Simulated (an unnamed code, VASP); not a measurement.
# One calculation of ZnF2, two programs

```
Zn F
1.0
     0.00000    2.49265    2.49265
     2.49265    0.00000    2.49265
     2.49265    2.49265    0.00000
Zn F
1 2
Direct
  0.00000 0.00000 0.00000
  0.25000 0.25000 0.25000
  0.75000 0.75000 0.75000
```

Alike in both runs: task single point; functional PBE-based global hybrid with 10 % exact exchange with a share of 0.1 of exact exchange; k mesh 4 × 4 × 4; no spin polarisation.

```csv
,VASP,unnamed code
version,VASP 6.6.1,unnamed code
potentials or method,"VASP PAW PBE potentials, release 64 (Zn, F)",plane waves
plane-wave cutoff (eV),520,420
occupations,"gaussian, width 0.01 eV",fixed
valence electrons in the cell,26,26
```

The unnamed code gave:

- gap on the k mesh at the Fermi level (eV): 4.78
- pressure (GPa): 5.0

Task: Estimate VASP's values.

Result: gap on the k mesh at the Fermi level (eV): 4.73; pressure (GPa): 5.5.

VASP's potentials were made for PBE, not for PBE-based global hybrid with 10 % exact exchange. The unnamed code's warnings: stress exchange threshold loose, stress scf threshold loose.

The k mesh is coarse, so the values compare programs but aren't converged.

Run times:

- unnamed code: 5.1 s of wall time on 4 threads of an Arm Neoverse N1, started by `dft run input.yaml --threads 4 --pin off --max-ram 3686MiB --backend cpu --events-out ev --progress --plain --runs-dir out`.

Each time is that of a single run on a shared host, so it is rough. A run may also have computed things that aren't shown. The unnamed code was a development build.
